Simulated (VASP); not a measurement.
Write the native input for VASP 6.6.1 that does the following.

* Task: relaxation of cell and atoms
* Functional: LDA
* Potentials or basis: VASP PAW LDA potentials, release 64 (Li_sv, Ru_pv, N)
* Cutoff: 600 eV
* k mesh: 8 × 8 × 4
* Occupations: methfessel-paxton, width 0.15 eV
* Spin: no spin polarisation
* Target pressure: 4 GPa
* Dipole correction: no
* Further INCAR settings: ALGO = Normal; EDIFF = 1e-07; IBRION = 2; EDIFFG = -0.01; NSW = 80; ISIF = 3

The structure of Li2RuN2 lies in POSCAR:

```
Li2RuN2
1.0
    3.1642327000      0.0000000000      0.0000000000
   -1.5821163500      2.7403059100      0.0000000000
    0.0000000000      0.0000000000      5.2114500000
Li Ru N
2 1 2
Direct
    0.6666666706      0.3333333285      0.3601799998
    0.3333333276      0.6666666679      0.6398200002
    0.0000000000      0.0000000000      0.0000000000
    0.6666666706      0.3333333285      0.7869890011
    0.3333333276      0.6666666679      0.2130110008
```

One way to write it, as run:

INCAR

```
SYSTEM = Li2RuN2
PREC     = Accurate       ! precision mode
ENCUT    = 600            ! plane-wave cutoff, eV
EDIFF    = 1E-7           ! SCF threshold, eV
ISMEAR   = 1              ! smearing method
SIGMA    = 0.15           ! smearing width, eV
LREAL    = .FALSE.        ! projectors in reciprocal space
LASPH    = .TRUE.         ! aspherical terms in the spheres
NELM     = 60             ! most SCF steps
ALGO     = Normal         ! electronic algorithm
ISIF     = 3              ! what is computed and relaxed
LWAVE    = .FALSE.        ! write WAVECAR
LCHARG   = .FALSE.        ! write CHGCAR
IBRION   = 2              ! ionic algorithm
NSW      = 80             ! ionic steps
EDIFFG   = -0.01          ! ionic threshold
PSTRESS  = 40.0
```

KPOINTS

```
Automatic mesh
0
G
  8 8 4
  0 0 0
```

Potentials or basis: VASP PAW LDA potentials, release 64 (Li_sv, Ru_pv, N).

The run is started by

```console
$ cat potpaw_LDA.64/Li_sv/POTCAR potpaw_LDA.64/Ru_pv/POTCAR potpaw_LDA.64/N/POTCAR > POTCAR
$ mpirun -np 1 vasp_std > vasp.out
```

It gave:

| Quantity | Value |
| --- | --- |
| Relaxed volume | 8.15 Å³/atom |
| Relaxed cell | a = 3.059 Å, b = 3.059 Å, c = 5.027 Å, α = 90.00°, β = 90.00°, γ = 120.00° |
| Space group after relaxing (to 0.1 Å) | P-3m1 (No. 164) |
| Energy change on relaxing (the run minimises the enthalpy) | -28.1 meV/atom |
| Ionic steps | 11 |
| Pressure after relaxing | 4.0 GPa |
| Largest force after relaxing | 0.006 eV/Å |
| Band gap on the k mesh | zero (bands 15 and 16 overlap by 0.54 eV) |

Caveat: the cutoff is under 1.25 times the usual one of these potentials, so pressure, stress and relaxed cells hold a basis-set (Pulay) error; the cell is relaxed towards a set pressure, so the run minimises the enthalpy, not the energy.

Wall time 3.9 min on 1 thread of Intel Xeon 8481C (shared host), peak memory 0.19 GiB.
